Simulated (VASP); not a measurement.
## Pd4WS2 (an interface model): single point with PBEsol+D4

Pd4WS2 (an interface model):

```
Pd S W
1.0
     0.00000    5.42260    0.00000
    -4.69611   -2.71130    0.00000
     0.00000    0.00000   24.49306
Pd S W
12 6 3
Direct
  0.00000 0.00000 0.28580
  0.00000 0.50000 0.28580
  0.50000 0.00000 0.28580
  0.50000 0.50000 0.28580
  0.33333 0.16667 0.37709
  0.33419 0.66417 0.37782
  0.82998 0.16581 0.37782
  0.83583 0.67002 0.37782
  0.66644 0.33871 0.46992
  0.66667 0.83333 0.47071
  0.16129 0.32772 0.46992
  0.17228 0.83356 0.46992
  0.33313 0.83328 0.55908
  0.00014 0.16687 0.55908
  0.66672 0.49986 0.55908
  0.33327 0.83338 0.68804
  0.00011 0.16673 0.68804
  0.66662 0.49989 0.68804
  0.66672 0.16630 0.62392
  0.33370 0.50042 0.62392
  0.99958 0.83328 0.62392
```

| Property | Result |
| --- | --- |
| Program | VASP 6.6.1 |
| Task | single point |
| Functional | PBEsol |
| Dispersion | D4 |
| Potentials or basis | VASP PAW PBE potentials, release 64 (Pd, S, W_sv) |
| Cutoff | 400 eV |
| k mesh | 6 × 6 × 1 |
| Occupations | methfessel-paxton, width 0.1 eV |
| Spin | no spin polarisation |

The largest force is 0.102 eV/Å, the band gap on the k mesh is zero (bands 99 and 100 overlap by 0.62 eV) and the dispersion energy per atom is -0.240 eV.

Forces in eV/Å, atoms in the order of the input:
```
Pd  -0.011 -0.040 -0.021
Pd   0.000  0.000  0.071
Pd   0.040  0.010 -0.021
Pd  -0.029  0.029 -0.021
Pd   0.000  0.000 -0.001
Pd  -0.002 -0.014  0.004
Pd  -0.011  0.008  0.004
Pd   0.013  0.006  0.004
Pd  -0.042 -0.003 -0.013
Pd   0.000  0.000 -0.046
Pd   0.024 -0.035 -0.013
Pd   0.019  0.038 -0.013
S    0.002  0.005 -0.049
S    0.003 -0.004 -0.049
S   -0.005 -0.001 -0.049
S    0.000 -0.015 -0.017
S   -0.013  0.007 -0.017
S    0.013  0.007 -0.017
W   -0.045 -0.026  0.088
W    0.045 -0.026  0.088
W    0.000  0.052  0.088
```

Levels at points of the mesh, in eV from the Fermi level:
| k point | band 96 | band 97 | band 98 | band 99 | band 100 | band 101 | band 102 | band 103 |
| --- | --- | --- | --- | --- | --- | --- | --- | --- |
| (0.00, 0.00, 0.00) | 0.22 | 0.24 | 0.24 | 0.43 | 0.43 | 0.43 | 0.73 | 1.04 |
| (0.50, 0.00, 0.00) | -0.36 | -0.13 | -0.12 | -0.01 | 0.05 | 0.11 | 0.17 | 0.30 |

Run time: 36 min on 1 thread of Oxide Virtual Turin-like Processor, on a shared host, peak memory 0.6 GiB.

Caveat: the PAW data sets were made with another functional, which shifts forces and pressure a little; spin-orbit coupling is left out, which moves the levels of the heavy elements.
